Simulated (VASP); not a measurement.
BiAsSe: single point with PBE

Crystal: BiAsSe.

```
Bi As Se
1.0
     3.37859   -2.71599    0.15996
     3.37859    2.71599    0.15996
    -0.13656    0.00000    5.00654
Bi As Se
1 1 1
Cartesian
  0.1253 0.0000 0.0606
  2.7384 0.0000 4.1734
  3.8053 0.0000 1.5510
```

The cell was generated, and may not be a known phase.

```json
{
 "Program": "VASP 6.6.1",
 "Task": "single point",
 "Functional": "PBE",
 "Potentials or basis": "VASP PAW PBE potentials, release 64 (Bi_d, As, Se)",
 "Cutoff": "500 eV",
 "k mesh": "4 × 4 × 4",
 "Occupations": "gaussian, width 0.1 eV",
 "Spin": "no spin polarisation",
 "Dipole correction": "no",
 "Further INCAR settings": "ALGO = Normal; EDIFF = 1e-06; NBANDS = 20"
}
```

```yaml
Pressure: 0.0 GPa
Largest_force: 0.043 eV/Å
Band_gap_on_the_k_mesh: zero (bands 13 and 14 overlap by 1.21 eV)
```

Forces in eV/Å, atoms in the order of the input:
```
Bi  -0.005  0.000  0.005
As  -0.038  0.000 -0.004
Se   0.043  0.000 -0.001
```

Stress tensor (GPa, compression positive):
```
 0.12  0.00  0.21
 0.00 -0.03  0.00
 0.21  0.00  0.02
```

Levels at points of the mesh, in eV from the Fermi level:
```tsv
k point	band 11	band 12	band 13	band 14	band 15	band 16
(0.00, 0.00, 0.00)	-2.05	-0.45	-0.35	0.64	2.10	3.38
(0.50, 0.00, 0.00)	-2.21	-1.81	-1.23	1.06	2.41	2.57
(0.50, 0.50, 0.00)	-4.09	-0.98	-0.42	0.08	1.82	3.71
(0.00, 0.00, 0.50)	-2.34	-1.09	-0.63	0.79	1.63	2.70
(0.50, 0.00, 0.50)	-2.42	-1.08	-0.22	1.05	2.02	2.70
(0.50, 0.50, 0.50)	-3.13	-1.86	-1.02	1.09	2.24	4.26
```

Wall time 31 s on 1 thread of Intel Xeon 8481C, on a shared host, peak memory 0.21 GiB.

Caveat: the k points lie up to 0.37 Å⁻¹ apart, too coarse for converged energies and pressures of a metal; spin-orbit coupling is left out, which moves the levels of the heavy elements.
